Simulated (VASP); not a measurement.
# Ti2RuC3 (P6/mmm) in VASP: notebook

Ti2RuC3 is run at these levels: PBE; tasks: single point, relaxation of cell and atoms.

Program: VASP 6.6.1. These are calculated values, not measurements. Logs are shortened: lines on timing, memory, paths and dates and some standing lists are left out, and cuts for length are marked.

### 1 The cell of the first run

The structure is hexagonal, space group P6/mmm (No. 191). Conventional cell: a = 5.112 Å, b = 5.112 Å, c = 2.975 Å, α = 90.00°, β = 90.00°, γ = 120.00°. Ti (site symmetry -6m2) has 6 C at 2.10 Å within 2.8 Å. Ru (site symmetry 6/mmm) has 6 Ti at 2.95 Å and 12 C at 2.96 Å and 2 Ru at 2.97 Å within 3.9 Å. C (site symmetry mmm) has 4 Ti at 2.10 Å and 4 C at 2.56 Å within 2.8 Å.

The cell was generated, and may not be a known phase.

### 2 Single point, PBE

The input, INCAR:

```
ALGO = Normal
EDIFF = 1E-6
ENCUT = 600
GGA = PE
GGA_COMPAT = F
ISIF = 2
ISMEAR = 0
LASPH = T
LCHARG = F
LREAL = F
LWAVE = F
NBANDS = 34
NELM = 120
PREC = Accurate
SIGMA = 0.2
```

The input, KPOINTS:

```
k-points
0
Gamma
  4 4 6
```

The input, POSCAR:

```
Ti2RuC3
1.0
    5.1116803579      0.0000000000      0.0000000000
   -2.5558401790      4.4268450460      0.0000000000
    0.0000000000      0.0000000000      2.9749616363
Ti Ru C
2 1 3
Direct
    0.3333333333      0.6666666667      0.0000000000
    0.6666666667      0.3333333333      0.0000000000
    0.0000000000      0.0000000000      0.0000000000
    0.5000000000      0.0000000000      0.5000000000
    0.5000000000      0.5000000000      0.5000000000
    0.0000000000      0.5000000000      0.5000000000
```

Potentials or basis: VASP PAW PBE potentials, release 64 (Ti_sv, Ru_pv, C).

The run is started by

```bash
$ cat potpaw_PBE.64/Ti_sv/POTCAR potpaw_PBE.64/Ru_pv/POTCAR potpaw_PBE.64/C/POTCAR > POTCAR
$ mpirun -np 1 vasp_std > vasp.out
```

OUTCAR:

```text
EDIFF = 1E-6
   ENCUT = 600
   GGA = PE
   ISIF = 2
   ISMEAR = 0
   LASPH = T
   LREAL = F
   NELM = 120
   PREC = Accurate

 ion  position               nearest neighbor table
   1  0.333  0.667  0.000-   6 2.10   6 2.10   4 2.10   4 2.10   5 2.10   5 2.10   3 2.95   3 2.95
                             3 2.95
   2  0.667  0.333  0.000-   6 2.10   6 2.10   4 2.10   4 2.10   5 2.10   5 2.10   3 2.95   3 2.95
                             3 2.95
   3  0.000  0.000  0.000-   1 2.95   2 2.95   2 2.95   1 2.95   2 2.95   1 2.95
   4  0.500  0.000  0.500-   1 2.10   2 2.10   1 2.10   2 2.10
   5  0.500  0.500  0.500-   1 2.10   2 2.10   1 2.10   2 2.10
   6  0.000  0.500  0.500-   1 2.10   2 2.10   1 2.10   2 2.10

  LATTYP: Found a hexagonal cell.
 ALAT       =     5.1116803579
 C/A-ratio  =     0.5819928924

  Lattice vectors:

 A1 = (   5.1116803579,   0.0000000000,   0.0000000000)
 A2 = (  -2.5558401790,   4.4268450460,   0.0000000000)
 A3 = (   0.0000000000,   0.0000000000,   2.9749616363)

Analysis of symmetry for initial positions (statically):
=====================================================================
 Subroutine PRICEL returns:
 Original cell was already a primitive cell.

 Routine SETGRP: Setting up the symmetry group for a
 hexagonal supercell.

 Subroutine GETGRP returns: Found 24 space group operations
 (whereof 24 operations were pure point group operations)
 out of a pool of 24 trial point group operations.

The static configuration has the point symmetry D_6h.

Analysis of symmetry for dynamics (positions and initial velocities):
=====================================================================
 Subroutine PRICEL returns:
 Original cell was already a primitive cell.

 Routine SETGRP: Setting up the symmetry group for a
 hexagonal supercell.

 Subroutine GETGRP returns: Found 24 space group operations
 (whereof 24 operations were pure point group operations)
 out of a pool of 24 trial point group operations.

The dynamic configuration has the point symmetry D_6h.

 Subroutine INISYM returns: Found 24 space group operations
 (whereof 24 operations are pure point group operations),
 and found     1 'primitive' translations

----------------------------------------------------------------------------------------

                                     Primitive cell

[... 90 lines left out ...]
   LREAL  =      F    real-space projection
   EDIFFG = 0.1E-04   stopping-criterion for IOM
   NSW    =      0    number of steps for IOM
   IBRION =     -1    ionic relax: 0-MD 1-quasi-New 2-CG
   NFREE  =      0    steps in history (QN), initial steepest desc. (CG)
   ISIF   =      2    stress and relaxation
   ISYM   =      2    0-nonsym 1-usesym 2-fastsym
   POTIM  = 0.5000    time-step for ionic-motion
   TEBEG  =    0.0;   TEEND  =   0.0 temperature during run
   PSTRESS=    0.0 pullay stress
   NELECT =      50.0000    total number of electrons
   NUPDOWN=      -1.0000    fix difference up-down
   EMIN   =  10.00;   EMAX   =-10.00  energy-range for DOS
   EFERMI =   0.00;   METHOD = LEGACY
   ISMEAR =     0;   SIGMA  =   0.20  broadening in eV -4-tet -1-fermi 0-gaus
   EFERMI_NEDOS =   21; number of points for ismear=-14 and -15
   IALGO  =     38    algorithm
   IMIX   =      4    mixing-type and parameters
     AMIX     =   0.40;   BMIX     =  1.00
     AMIX_MAG =   1.60;   BMIX_MAG =  1.00
  volume/ion in A,a.u.               =      11.22        75.72
  Fermi-wavevector in a.u.,A,eV,Ry     =   1.482581  2.801671 29.906229  2.198046
  Thomas-Fermi vector in A             =   2.596349
   LORBIT       =      0    0 simple, 1 ext, 2 COOP (PROOUT), +10 PAW based schemes
   GGA     = PE    functional components
   LHFCALC =     F    Hartree Fock is set to
   AEXX    =    0.0000 exact exchange contribution
   IVDW    =     0    specifies the selected vdW correction
   LEPSILON=     F    determine dielectric tensor
   LRPA    =     F    only Hartree local field effects (RPA)
 non-spin polarized calculation
 Gauss-broadening in eV      SIGMA  =   0.20
  energy-cutoff  :      600.00
  volume of cell :       67.32
 maximum number of plane-waves:      2272
 NGX is ok and might be reduce to    42

 number of electron      49.9999988 magnetization

 Free energy of the ion-electron system (eV)
  ---------------------------------------------------
  ext. energy  EPLUGINS =         0.00000000
  ---------------------------------------------------
  free energy    TOTEN  =       -48.64416250 eV

  energy without entropy =      -48.53473147  energy(sigma->0) =      -48.58944698

 E-fermi :   8.2935     XC(G=0): -12.4392

 val. band max:        8.2760316685   @ k =   0.2500   0.0000   0.1667
 cond. band min:       8.3100091310   @ k =   0.2500   0.0000   0.5000
 fundamental gap:      0.0339774625
 Fermi energy:         8.2934968451

 k-point     1 :       0.0000    0.0000    0.0000
  band No.  band energies     occupation
      1     -47.5703      2.00000
      2     -47.5108      2.00000
      3     -33.6722      2.00000
      4     -33.6722      2.00000
      5     -33.6574      2.00000
      6     -24.0563      2.00000
[... 581 lines left out ...]
     33      12.2102      0.00000
     34      12.3862      0.00000

------------------------ aborting loop because EDIFF is reached ----------------------------------------

  FORCE on cell =-STRESS in cart. coord.  units (eV):
  Direction    XX          YY          ZZ          XY          YZ          ZX
  --------------------------------------------------------------------------------------
  -------------------------------------------------------------------------------------
  Total       -0.1727399     -0.1727399     -0.1680981      0.0000000     -0.0000000      0.0000000
  in kB       -4.1111562     -4.1111562     -4.0006825      0.0000000     -0.0000000      0.0000000
  external PRESSURE =      -4.0743317 kB  Pullay stress =       0.0000000 kB

 VOLUME and BASIS-vectors are now :
 -----------------------------------------------------------------------------
  energy-cutoff  :      600.00
  volume of cell :       67.32
      direct lattice vectors                 reciprocal lattice vectors
     5.111680358  0.000000000  0.000000000     0.195630386  0.112947256  0.000000000
    -2.555840179  4.426845046  0.000000000     0.000000000  0.225894512  0.000000000
     0.000000000  0.000000000  2.974961636     0.000000000  0.000000000  0.336138788

 POSITION                                       TOTAL-FORCE (eV/Angst)
 -----------------------------------------------------------------------------------
     -0.00000      2.95123      0.00000         0.000000      0.000000      0.000000
      2.55584      1.47562      0.00000         0.000000      0.000000     -0.000000
      0.00000      0.00000      0.00000        -0.000000      0.000000      0.000000
      2.55584      0.00000      1.48748        -0.000000      0.000000      0.000000
      1.27792      2.21342      1.48748        -0.000000      0.000000      0.000000
     -1.27792      2.21342      1.48748        -0.000000      0.000000      0.000000
 -----------------------------------------------------------------------------------
    total drift:                               -0.000000      0.000000      0.000000

  FREE ENERGIE OF THE ION-ELECTRON SYSTEM (eV)
  ---------------------------------------------------
  free  energy   TOTEN  =       -48.6441624953 eV

  energy  without entropy=      -48.5347314736  energy(sigma->0) =      -48.58944698
```

OSZICAR:

```text
N       E                     dE             d eps       ncg     rms          rms(c)
DAV:   1     0.657419851971E+03    0.65742E+03   -0.27641E+04  1088   0.188E+03
DAV:   2     0.182054307275E+02   -0.63921E+03   -0.61703E+03  1112   0.549E+02
DAV:   3    -0.555175939601E+02   -0.73723E+02   -0.69457E+02  1804   0.158E+02
DAV:   4    -0.615090767406E+02   -0.59915E+01   -0.59391E+01  1496   0.397E+01
DAV:   5    -0.617722188473E+02   -0.26314E+00   -0.26298E+00  1604   0.714E+00    0.348E+01
DAV:   6    -0.745868510461E+02   -0.12815E+02   -0.17277E+02  1410   0.749E+01    0.479E+01
DAV:   7    -0.497664130984E+02    0.24820E+02   -0.42851E+01  1296   0.463E+01    0.124E+01
DAV:   8    -0.487477097612E+02    0.10187E+01   -0.14230E+01  1350   0.176E+01    0.773E+00
DAV:   9    -0.488482090142E+02   -0.10050E+00   -0.29681E+00  1300   0.806E+00    0.589E+00
DAV:  10    -0.486579516884E+02    0.19026E+00   -0.40190E-01  1390   0.490E+00    0.154E+00
DAV:  11    -0.486466176598E+02    0.11334E-01   -0.49789E-02  1534   0.132E+00    0.980E-01
DAV:  12    -0.486444139960E+02    0.22037E-02   -0.15581E-02  1300   0.784E-01    0.229E-01
DAV:  13    -0.486442421112E+02    0.17188E-03   -0.16513E-03  1436   0.212E-01    0.154E-01
DAV:  14    -0.486441770972E+02    0.65014E-04   -0.25828E-04  1376   0.950E-02    0.437E-02
DAV:  15    -0.486441632479E+02    0.13849E-04   -0.38769E-05  1550   0.313E-02    0.839E-03
DAV:  16    -0.486441624953E+02    0.75268E-06   -0.15451E-06   900   0.946E-03
   1 F= -.48644162E+02 E0= -.48589447E+02  d E =-.109431E+00
```

stdout:

```text
POSCAR found type information on POSCAR TiRuC
 POSCAR found :  3 types and       6 ions
 scaLAPACK will be used
 LDA part: xc-table for (Slater+PW92), standard interpolation
 POSCAR, INCAR and KPOINTS ok, starting setup
 FFT: planning ... GRIDC
 FFT: planning ... GRID_SOFT
 FFT: planning ... GRID
 WAVECAR not read
 entering main loop
```

It took 49 s on 1 thread of Intel Xeon 8481C, shared host; peak memory 0.22 GiB.

Results:

| Item | Value |
| --- | --- |
| Free energy | -48.6442 eV |
| Pressure | -0.4 GPa |
| Band gap on the k mesh | zero (bands 25 and 26 overlap by 1.43 eV) |

### 3 Single point, PBE

This run uses another cell than the first one, of 15.45 Å³/atom.

The input, INCAR:

```
ALGO = Normal
EDIFF = 1E-6
ENCUT = 600
GGA = PE
GGA_COMPAT = False
ISIF = 2
ISMEAR = 0
LASPH = True
LCHARG = False
LREAL = False
LWAVE = False
NBANDS = 34
NELM = 120
PREC = Accurate
SIGMA = 0.2
```

The input, KPOINTS:

```
k-points
0
Gamma
  5 5 2
```

The input, POSCAR:

```
Ti2RuC3
1.0
    4.0593300433      0.0000000000      0.0000000000
   -2.0296650216      3.5154829398      0.0000000000
    0.0000000000      0.0000000000      6.4972019196
Ti Ru C
2 1 3
Direct
    0.3333333333      0.6666666667      0.5000000000
    0.6666666667      0.3333333333      0.5000000000
    0.0000000000      0.0000000000      0.0000000000
    0.0000000000      0.0000000000      0.7068942661
    0.0000000000      0.0000000000      0.2931057339
    0.0000000000      0.0000000000      0.5000000000
```

Potentials or basis: VASP PAW PBE potentials, release 64 (Ti_sv, Ru_pv, C).

The run is started by

```bash
$ cat potpaw_PBE.64/Ti_sv/POTCAR potpaw_PBE.64/Ru_pv/POTCAR potpaw_PBE.64/C/POTCAR > POTCAR
$ mpirun -np 1 vasp_std > vasp.out
```

Wall time 43 s (1 thread of Intel Xeon 8481C, shared host); peak memory 0.24 GiB.

Results (log left out):

```yaml
Free_energy: -44.2588 eV
Pressure: 0.1 GPa
Largest_force: 0.052 eV/Å
Band_gap_on_the_k_mesh: zero (bands 25 and 26 overlap by 0.46 eV)
```

Forces on the atoms (eV/Å):
```
Ti   0.000  0.000  0.000
Ti   0.000  0.000  0.000
Ru   0.000  0.000  0.000
C    0.000  0.000  0.052
C    0.000  0.000 -0.052
C    0.000  0.000  0.000
```

Stress tensor (GPa, compression positive):
```
 0.16  0.00  0.00
 0.00  0.16  0.00
 0.00  0.00 -0.06
```

Levels at points of the mesh, in eV from the Fermi level:
```tsv
k point	band 21	band 22	band 23	band 24	band 25	band 26	band 27	band 28	band 29	band 30
(0.00, 0.00, 0.00)	-0.54	-0.54	-0.46	-0.46	-0.08	0.69	0.69	0.77	0.77	1.88
(0.00, 0.00, 0.50)	-1.64	-1.64	-0.78	-0.78	-0.18	-0.18	0.05	0.76	0.76	1.08
```

Caveat: the k points lie up to 0.48 Å⁻¹ apart.

(Part 1 of 2 ends here.)

The gap in the log of VASP goes by the Fermi energy; the results here count the filled bands.